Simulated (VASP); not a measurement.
# AlGa24H9C3N24 in VASP: a series of runs

AlGa24H9C3N24 is run at these levels: PBE+D3(BJ); tasks: single point.

All numbers are computed with VASP 6.6.1; they aren't measurements. Logs are shortened: lines on timing, memory, paths and dates and some standing lists are left out, and cuts for length are marked.

## (1) The cell of the first run

The cell holds a slab with vacuum, 61 atoms: a = 9.567 Å, b = 10.370 Å, c = 19.182 Å, α = 90.00°, β = 90.00°, γ = 90.00°.

## (2) Single point, PBE+D3(BJ)

File INCAR:

```
SYSTEM = AlGa24H9C3N24
PREC     = Accurate       ! precision mode
ENCUT    = 520            ! plane-wave cutoff, eV
EDIFF    = 1E-6           ! SCF threshold, eV
ISMEAR   = 0              ! smearing method
SIGMA    = 0.03           ! smearing width, eV
LREAL    = Auto         
LASPH    = .TRUE.         ! aspherical terms in the spheres
NELM     = 120            ! most SCF steps
ALGO     = Normal         ! electronic algorithm
ISIF     = 2              ! what is computed and relaxed
LWAVE    = .FALSE.        ! write WAVECAR
LCHARG   = .FALSE.        ! write CHGCAR
GGA      = PE             ! functional
IVDW     = 12             ! dispersion correction
NBANDS   = 264            ! bands
GGA_COMPAT= .FALSE.      
NELMDL   = -8
```

File KPOINTS:

```
Automatic mesh
0
G
  1 1 1
  0 0 0
```

File POSCAR:

```
AlGa24H9C3N24
1.0
    9.5670000000      0.0000000000      0.0000000000
    0.0000000000     10.3700000000      0.0000000000
    0.0000000000      0.0000000000     19.1823400000
Ga N Al C H
24 24 1 3 9
Direct
    0.1666670000      0.0000000000      0.1303280000
    0.0000000000      0.2500000000      0.1783190000
    0.0004000700      0.0038984000      0.2817507300
    0.1677903100      0.2676854000      0.3127894100
    0.1666670000      0.5000000000      0.1303280000
    0.0000000000      0.7500000000      0.1783190000
    0.0000464800      0.5022244900      0.2818100400
    0.1669604100      0.7660687900      0.3097604100
    0.5000000000      0.0000000000      0.1303280000
    0.3333330000      0.2500000000      0.1783190000
    0.3328692600      0.0039723100      0.2786567700
    0.4997529500      0.2689317800      0.3112988200
    0.5000000000      0.5000000000      0.1303280000
    0.3333330000      0.7500000000      0.1783190000
    0.3333155300      0.5052466600      0.2813285700
    0.4991508000      0.7587035200      0.3253017600
    0.8333330000      0.0000000000      0.1303280000
    0.6666670000      0.2500000000      0.1783190000
    0.6678044500      0.0039027700      0.2787610600
    0.8326023700      0.2677762600      0.3125507600
    0.8333330000      0.5000000000      0.1303280000
    0.6666670000      0.7500000000      0.1783190000
    0.6664879100      0.5052384200      0.2814908300
    0.8326066900      0.7660024400      0.3098698500
    0.1666670000      0.1885000000      0.1303280000
    0.0000000000      0.4385000000      0.1783190000
    0.0001914000      0.1895980400      0.2817833800
    0.1673265800      0.4429345400      0.3225452700
    0.1666670000      0.6885000000      0.1303280000
    0.0000000000      0.9385000000      0.1783190000
   -0.0001834000      0.6880102300      0.2804106600
    0.1680583400      0.9409017900      0.3208509000
    0.5000000000      0.1885000000      0.1303280000
    0.3333330000      0.4385000000      0.1783190000
    0.3335319500      0.1897229900      0.2795000000
    0.4998530800      0.4435744400      0.3222788700
    0.5000000000      0.6885000000      0.1303280000
    0.3333330000      0.9385000000      0.1783190000
    0.3358530200      0.6916076000      0.2801278700
    0.5004596500      0.9478552900      0.3257203900
    0.8333330000      0.1885000000      0.1303280000
    0.6666670000      0.4385000000      0.1783190000
    0.6664210900      0.1896875100      0.2800837800
    0.8326935800      0.4429490400      0.3225197400
    0.8333330000      0.6885000000      0.1303280000
    0.6666670000      0.9385000000      0.1783190000
    0.6633576100      0.6916516700      0.2807339800
    0.8327968100      0.9408183800      0.3204558900
    0.5000932300      1.0040708400      0.4238282200
    0.6755345800      1.0877580000      0.4553938700
    0.3309420100      1.1038199600      0.4509658400
    0.4916980300      0.7982075800      0.4433504400
    0.7707310100      1.0449025900      0.4333191400
    0.6758232400      1.1919114400      0.4433201200
    0.6827067900      1.0817445100      0.5126343700
    0.2348044100      1.0698634700      0.4254273900
    0.3150981700      1.0959607700      0.5077102100
    0.3434306300      1.2080173700      0.4408578700
    0.3905247100      0.8168986700      0.4188723200
    0.5966993100      0.8121178000      0.4221231700
    0.4872368700      0.7317053500      0.4870866500
```

Potentials or basis: VASP PAW PBE potentials, release 64 (Ga_d, N, Al, C, H).

The run is started by

```
cat potpaw_PBE.64/Ga_d/POTCAR potpaw_PBE.64/N/POTCAR potpaw_PBE.64/Al/POTCAR potpaw_PBE.64/C/POTCAR potpaw_PBE.64/H/POTCAR > POTCAR
mpirun -np 1 vasp_gam > vasp.out
```

OUTCAR:

```text
SYSTEM = AlGa24H9C3N24
   PREC = Accurate
   ENCUT = 520
   EDIFF = 1E-6
   ISMEAR = 0
   LREAL = Auto
   LASPH = .TRUE.
   NELM = 120
   ISIF = 2
   GGA = PE
   IVDW = 12
   NELMDL = -8
 IVDW          = 12

 ion  position               nearest neighbor table
   1  0.167  0.000  0.130-  38 1.95  30 1.95  25 1.95
   2  0.000  0.250  0.178-  25 1.95  41 1.95  26 1.95  27 2.08
   3  0.000  0.004  0.282-  48 1.88  32 1.89  27 1.93  30 2.10
   4  0.168  0.268  0.313-  28 1.83  35 1.89  27 1.89
   5  0.167  0.500  0.130-  34 1.95  26 1.95  29 1.95
   6  0.000  0.750  0.178-  29 1.95  45 1.95  30 1.95  31 2.06
   7  0.000  0.502  0.282-  28 1.88  44 1.88  31 1.93  26 2.09
   8  0.167  0.766  0.310-  32 1.83  31 1.88  39 1.88
   9  0.500  0.000  0.130-  38 1.95  46 1.95  33 1.95
  10  0.333  0.250  0.178-  25 1.95  33 1.95  34 1.95  35 2.04
  11  0.333  0.004  0.279-  32 1.89  35 1.93  40 1.93  38 2.04
  12  0.500  0.269  0.311-  36 1.82  35 1.89  43 1.89
  13  0.500  0.500  0.130-  34 1.95  42 1.95  37 1.95
  14  0.333  0.750  0.178-  29 1.95  37 1.95  38 1.95  39 2.04
  15  0.333  0.505  0.281-  28 1.89  36 1.89  39 1.93  34 2.09
  16  0.499  0.759  0.325-  39 1.92  47 1.92  40 1.96  52 2.30
  17  0.833  0.000  0.130-  46 1.95  30 1.95  41 1.95
[... 19 lines left out ...]
  37  0.500  0.688  0.130-  14 1.95  22 1.95  13 1.95
  38  0.333  0.938  0.178-   1 1.95   9 1.95  14 1.95  11 2.04
  39  0.336  0.692  0.280-   8 1.88  16 1.92  15 1.93  14 2.04
  40  0.500  0.948  0.326-  19 1.93  11 1.93  16 1.96  49 1.97
  41  0.833  0.188  0.130-  18 1.95   2 1.95  17 1.95
  42  0.667  0.438  0.178-  21 1.95  13 1.95  18 1.95  23 2.10
  43  0.666  0.190  0.280-  20 1.89  12 1.89  19 1.93  18 2.05
  44  0.833  0.443  0.323-  20 1.83   7 1.88  23 1.89
  45  0.833  0.688  0.130-  22 1.95   6 1.95  21 1.95
  46  0.667  0.938  0.178-  17 1.95   9 1.95  22 1.95  19 2.04
  47  0.663  0.692  0.281-  24 1.88  16 1.92  23 1.93  22 2.06
  48  0.833  0.941  0.320-  24 1.82   3 1.88  19 1.89
  49  0.500  0.004  0.424-  40 1.97  50 1.98  51 1.99  52 2.17
  50  0.676  0.088  0.455-  53 1.10  55 1.10  54 1.10  49 1.98
  51  0.331  0.104  0.451-  56 1.10  57 1.10  58 1.10  49 1.99
  52  0.492  0.798  0.443-  61 1.09  59 1.09  60 1.09  49 2.17  16 2.30
  53  0.771  0.045  0.433-  50 1.10
  54  0.676  0.192  0.443-  50 1.10
  55  0.683  0.082  0.513-  50 1.10
  56  0.235  0.070  0.425-  51 1.10
  57  0.315  0.096  0.508-  51 1.10
  58  0.343  0.208  0.441-  51 1.10
  59  0.391  0.817  0.419-  52 1.09
  60  0.597  0.812  0.422-  52 1.09
  61  0.487  0.732  0.487-  52 1.09

  LATTYP: Found a simple orthorhombic cell.
 ALAT       =     9.5670000000
 B/A-ratio  =     1.0839343577
 C/A-ratio  =     2.0050527856

  Lattice vectors:

 A1 = (   9.5670000000,   0.0000000000,   0.0000000000)
 A2 = (   0.0000000000,  10.3700000000,   0.0000000000)
 A3 = (   0.0000000000,   0.0000000000,  19.1823400000)

Analysis of symmetry for initial positions (statically):
=====================================================================
 Subroutine PRICEL returns:
 Original cell was already a primitive cell.

 Routine SETGRP: Setting up the symmetry group for a
 simple orthorhombic supercell.

 Subroutine GETGRP returns: Found  1 space group operations
 (whereof  1 operations were pure point group operations)
 out of a pool of  8 trial point group operations.

The static configuration has the point symmetry C_1 .

Analysis of symmetry for dynamics (positions and initial velocities):
=====================================================================
 Subroutine PRICEL returns:
 Original cell was already a primitive cell.

 Routine SETGRP: Setting up the symmetry group for a
 simple orthorhombic supercell.

[... 154 lines left out ...]

Automatic generation of k-mesh.
 Grid dimensions read from file:
 generate k-points for:    1    1    1

 Generating k-lattice:

  Cartesian coordinates                     Fractional coordinates (reciprocal lattice)
     0.104525975  0.000000000  0.000000000     1.000000000  0.000000000  0.000000000
     0.000000000  0.096432015  0.000000000     0.000000000  1.000000000  0.000000000
     0.000000000  0.000000000  0.052131283     0.000000000  0.000000000  1.000000000

  Length of vectors
     0.104525975  0.096432015  0.052131283

  Shift w.r.t. Gamma in fractional coordinates (k-lattice)
     0.000000000  0.000000000  0.000000000

 Subroutine IBZKPT returns following result:
 ===========================================

 Found      1 irreducible k-points:

 Following reciprocal coordinates:
            Coordinates               Weight
  0.000000  0.000000  0.000000      1.000000
   k-points           NKPTS =      1   k-points in BZ     NKDIM =      1   number of bands    NBANDS=    264
   number of dos      NEDOS =    301   number of ions     NIONS =     61
   total plane-waves  NPLWV = 829440
   dimension x,y,z NGX =    72 NGY =   80 NGZ =  144
   dimension x,y,z NGXF=   144 NGYF=  160 NGZF=  288
   ions per type =              24  24   1   3   9
   NGX,Y,Z   is equivalent  to a cutoff of  12.51, 12.83, 12.48 a.u.
   NGXF,Y,Z  is equivalent  to a cutoff of  25.02, 25.65, 24.96 a.u.
 SYSTEM =  AlGa24H9C3N24
   PREC   = accura    normal or accurate (medium, high low for compatibility)
   ISTART =      0    job   : 0-new  1-cont  2-samecut
   ICHARG =      2    charge: 1-file 2-atom 10-const
   ISPIN  =      1    spin polarized calculation?
   LNONCOLLINEAR =      F non collinear calculations
   LSORBIT =      F    spin-orbit coupling
   LASPH  =      T    aspherical Exc in radial PAW
   ENCUT  =  520.0 eV  38.22 Ry    6.18 a.u.  17.79 19.28 35.67*2*pi/ulx,y,z
   NELM   =    120;   NELMIN=  2; NELMDL= -8     # of ELM steps
   EDIFF  = 0.1E-05   stopping-criterion for ELM
   LREAL  =      T    real-space projection
   EDIFFG = 0.1E-04   stopping-criterion for IOM
   NSW    =      0    number of steps for IOM
   IBRION =     -1    ionic relax: 0-MD 1-quasi-New 2-CG
   NFREE  =      0    steps in history (QN), initial steepest desc. (CG)
   ISIF   =      2    stress and relaxation
   ISYM   =      2    0-nonsym 1-usesym 2-fastsym
   POTIM  = 0.5000    time-step for ionic-motion
   TEBEG  =    0.0;   TEEND  =   0.0 temperature during run
   PSTRESS=    0.0 pullay stress
   NELECT =     456.0000    total number of electrons
   NUPDOWN=      -1.0000    fix difference up-down
   EMIN   =  10.00;   EMAX   =-10.00  energy-range for DOS
   EFERMI =   0.00;   METHOD = LEGACY
   ISMEAR =     0;   SIGMA  =   0.03  broadening in eV -4-tet -1-fermi 0-gaus
   EFERMI_NEDOS =   21; number of points for ismear=-14 and -15
   IALGO  =     38    algorithm
   IMIX   =      4    mixing-type and parameters
     AMIX     =   0.40;   BMIX     =  1.00
     AMIX_MAG =   1.60;   BMIX_MAG =  1.00
  volume/ion in A,a.u.               =      31.20       210.53
  Fermi-wavevector in a.u.,A,eV,Ry     =   1.016821  1.921513 14.067396  1.033924
  Thomas-Fermi vector in A             =   2.150186
   LORBIT       =      0    0 simple, 1 ext, 2 COOP (PROOUT), +10 PAW based schemes
   GGA     = PE    functional components
   LHFCALC =     F    Hartree Fock is set to
   AEXX    =    0.0000 exact exchange contribution
   IVDW    =    12    specifies the selected vdW correction
   LEPSILON=     F    determine dielectric tensor
   LRPA    =     F    only Hartree local field effects (RPA)
 non-spin polarized calculation
 Gauss-broadening in eV      SIGMA  =   0.03
  energy-cutoff  :      520.00
  volume of cell :     1903.08
 maximum number of plane-waves:     25614
 NGX is ok and might be reduce to    70
   NGX = 35   NGY = 39   NGZ = 71

 number of electron     455.9999938 magnetization

 Free energy of the ion-electron system (eV)
  ---------------------------------------------------
  ext. energy  EPLUGINS =         0.00000000
  ---------------------------------------------------
  free energy    TOTEN  =      -333.21179620 eV

  energy without entropy =     -333.21179620  energy(sigma->0) =     -333.21179620

 E-fermi :  -1.4816     XC(G=0):  -4.6298

 val. band max:       -1.6831627830   @ k =   0.0000   0.0000   0.0000
 cond. band min:      -0.8860225579   @ k =   0.0000   0.0000   0.0000
 fundamental gap:      0.7971402251
 Fermi energy:        -1.4815932286

 k-point     1 :       0.0000    0.0000    0.0000
  band No.  band energies     occupation
      1     -17.9224      2.00000
      2     -17.6925      2.00000
      3     -17.5442      2.00000
      4     -17.5123      2.00000
      5     -17.4365      2.00000
      6     -17.4030      2.00000
[... 232 lines left out ...]
    239       1.4393      0.00000
    240       2.0052      0.00000
 [bands above 240 left out]

------------------------ aborting loop because EDIFF is reached ----------------------------------------

 Edisp (eV)   -8.67242

 E8    (eV) :    -3.5787

  FORCE on cell =-STRESS in cart. coord.  units (eV):
  Direction    XX          YY          ZZ          XY          YZ          ZX
  --------------------------------------------------------------------------------------
  -------------------------------------------------------------------------------------
  Total      15.92893    -3.18119   -12.88752     0.09521    -6.40615     0.02148
  in kB      13.41038    -2.67821   -10.84985     0.08015    -5.39326     0.01808
  external pressure =       -0.04 kB  Pullay stress =        0.00 kB

 VOLUME and BASIS-vectors are now :
 -----------------------------------------------------------------------------
  energy-cutoff  :      520.00
  volume of cell :     1903.08
      direct lattice vectors                 reciprocal lattice vectors
     9.567000000  0.000000000  0.000000000     0.104525975  0.000000000  0.000000000
     0.000000000 10.370000000  0.000000000     0.000000000  0.096432015  0.000000000
     0.000000000  0.000000000 19.182340000     0.000000000  0.000000000  0.052131283

 POSITION                                       TOTAL-FORCE (eV/Angst)
 -----------------------------------------------------------------------------------
      1.59450      0.00000      2.50000        -0.108429      1.695311      1.758979
      0.00000      2.59250      3.42058         0.014224     -0.856613     -1.484789
      0.00383      0.04043      5.40464         0.001623      0.000086      0.022161
      1.60525      2.77590      6.00003        -0.000578      0.016985     -0.001630
      1.59450      5.18500      2.50000         0.021092      1.629701      1.787633
      0.00000      7.77750      3.42058         0.000236     -0.927343     -1.673965
[... 53 lines left out ...]
      5.70862      8.42166      8.09731         0.020808      0.000580     -0.031645
      4.66140      7.58778      9.34346         0.004827     -0.025241      0.028992
 -----------------------------------------------------------------------------------
    total drift:                                0.004899      0.008774     -0.000830

  FREE ENERGIE OF THE ION-ELECTRON SYSTEM (eV)
  ---------------------------------------------------
  free  energy   TOTEN  =      -341.8842185534 eV

  energy  without entropy=     -341.8842185534  energy(sigma->0) =     -341.88421855
```

It took 45 min on 1 thread of Intel Xeon 8259CL, shared host; peak memory 1.6 GiB.

Results:

```
Free energy                : -341.8842 eV
Largest force              : 2.449 eV/Å
Band gap on the k mesh     : 0.80 eV
Dispersion energy per atom : -0.142 eV
```

Forces in eV/Å, atoms in the order of the input:
```
Ga  -0.108  1.695  1.759
Ga   0.014 -0.857 -1.485
Ga   0.002  0.000  0.022
Ga  -0.001  0.017 -0.002
Ga   0.021  1.630  1.788
Ga   0.000 -0.927 -1.674
Ga  -0.001 -0.002  0.022
Ga   0.003  0.024  0.003
Ga   0.001  1.712  1.659
Ga  -0.019 -0.774 -1.595
Ga  -0.003  0.000  0.029
Ga   0.002  0.021  0.005
Ga  -0.003  1.697  1.751
Ga   0.241 -0.993 -1.378
Ga   0.000 -0.004  0.023
Ga   0.004 -0.003 -0.001
Ga   0.107  1.687  1.772
Ga   0.005 -0.778 -1.573
Ga  -0.002  0.002  0.025
Ga  -0.002  0.018  0.006
Ga  -0.019  1.624  1.795
Ga  -0.256 -0.993 -1.346
Ga   0.000 -0.002  0.022
Ga   0.001  0.022  0.004
N   -0.008 -0.576  0.548
N   -0.003 -0.291 -0.848
N    0.002 -0.005  0.017
N    0.001 -0.016 -0.014
N   -0.036 -0.463  0.575
N    0.010 -0.244 -0.841
N   -0.001 -0.001  0.017
N   -0.004 -0.022 -0.019
N    0.010 -0.598  0.533
N   -0.013 -0.238 -0.867
N   -0.002 -0.004  0.029
N   -0.001 -0.020 -0.018
N    0.009 -0.490  0.502
N    0.133 -0.272 -0.779
N   -0.008 -0.003  0.026
N   -0.007  0.008 -0.014
N   -0.002 -0.571  0.561
N    0.014 -0.236 -0.851
N    0.002 -0.004  0.009
N    0.001 -0.017 -0.014
N    0.022 -0.459  0.588
N   -0.124 -0.269 -0.779
N    0.008 -0.003  0.011
N   -0.002 -0.020 -0.010
Al  -0.007  0.014  0.008
C   -0.021  0.005 -0.020
C    0.015 -0.021 -0.007
C    0.005  0.012  0.037
H    0.022 -0.017 -0.011
H   -0.008  0.023 -0.002
H    0.004 -0.003  0.027
H   -0.018 -0.009 -0.010
H   -0.004 -0.006  0.028
H    0.004  0.020 -0.007
H   -0.008  0.003 -0.035
H    0.021  0.001 -0.032
H    0.005 -0.025  0.029
```

Caveat: the k points lie up to 0.66 Å⁻¹ apart.

## (3) Single point, PBE+D3(BJ)

File INCAR:

```
PREC = Accurate
ENCUT = 520
EDIFF = 1E-6
ISMEAR = 0
SIGMA = 0.4
LREAL = Auto
LASPH = T
NELM = 120
ALGO = Normal
ISIF = 2
LWAVE = F
LCHARG = F
GGA = PE
IVDW = 12
NBANDS = 264
GGA_COMPAT = F
NELMDL = -8
```

File KPOINTS:

```
Automatic mesh
0
Gamma
  1 1 1
```

POSCAR is that of step 2.

Potentials or basis: VASP PAW PBE potentials, release 64 (Ga_d, N, Al, C, H).

The run is started by

```
cat potpaw_PBE.64/Ga_d/POTCAR potpaw_PBE.64/N/POTCAR potpaw_PBE.64/Al/POTCAR potpaw_PBE.64/C/POTCAR potpaw_PBE.64/H/POTCAR > POTCAR
mpirun -np 1 vasp_gam > vasp.out
```

It took 59 min on 1 thread of Intel Xeon 8259CL, shared host; peak memory 1.6 GiB.

The run converged. Its results:

* Free energy: -341.9262 eV
* Largest force: 2.377 eV/Å
* Band gap on the k mesh: 0.84 eV
* Dispersion energy per atom: -0.142 eV

Forces on the atoms (eV/Å):
```
Ga  -0.108  1.661  1.694
Ga   0.013 -0.815 -1.425
Ga   0.002 -0.005  0.031
Ga  -0.003  0.024  0.026
Ga   0.017  1.591  1.734
Ga  -0.001 -0.869 -1.603
Ga  -0.001 -0.003  0.032
Ga  -0.001  0.042  0.034
Ga   0.001  1.680  1.594
Ga  -0.019 -0.733 -1.537
Ga  -0.001 -0.006  0.041
Ga   0.003  0.032  0.029
Ga  -0.002  1.648  1.702
Ga   0.233 -0.930 -1.306
Ga   0.000 -0.009  0.037
Ga   0.004  0.010  0.016
Ga   0.107  1.652  1.706
Ga   0.006 -0.737 -1.515
Ga  -0.003 -0.004  0.036
Ga  -0.001  0.025  0.034
Ga  -0.016  1.585  1.741
Ga  -0.247 -0.930 -1.274
Ga   0.000 -0.006  0.035
Ga   0.005  0.040  0.036
N   -0.007 -0.587  0.529
N   -0.002 -0.284 -0.836
N    0.002 -0.005 -0.012
N    0.002 -0.018 -0.018
N   -0.030 -0.485  0.545
N    0.011 -0.246 -0.823
N   -0.001 -0.008 -0.018
N   -0.004 -0.031 -0.023
N    0.010 -0.608  0.513
N   -0.009 -0.228 -0.856
N    0.000 -0.005  0.001
N   -0.002 -0.024 -0.022
N    0.008 -0.516  0.472
N    0.135 -0.276 -0.762
N   -0.004 -0.008 -0.009
N   -0.007  0.009 -0.013
N   -0.002 -0.582  0.542
N    0.010 -0.226 -0.841
N    0.000 -0.005 -0.020
N   -0.001 -0.019 -0.019
N    0.017 -0.481  0.557
N   -0.127 -0.272 -0.762
N    0.004 -0.007 -0.023
N   -0.001 -0.029 -0.014
Al  -0.006  0.020  0.013
C   -0.021  0.003 -0.018
C    0.014 -0.024 -0.006
C    0.004  0.006  0.033
H    0.021 -0.017 -0.011
H   -0.008  0.024 -0.003
H    0.004 -0.003  0.028
H   -0.016 -0.008 -0.010
H   -0.004 -0.005  0.030
H    0.005  0.021 -0.009
H   -0.008  0.004 -0.034
H    0.021  0.001 -0.031
H    0.005 -0.026  0.030
```

Levels at points of the mesh, in eV from the valence-band top:
```tsv
k point	band 224	band 225	band 226	band 227	band 228	band 229	band 230	band 231	band 232	band 233
(0.00, 0.00, 0.00)	-0.39	-0.29	-0.28	-0.24	0.00	0.84	1.63	1.90	1.91	1.98
```

Caveat: the k points lie up to 0.66 Å⁻¹ apart.
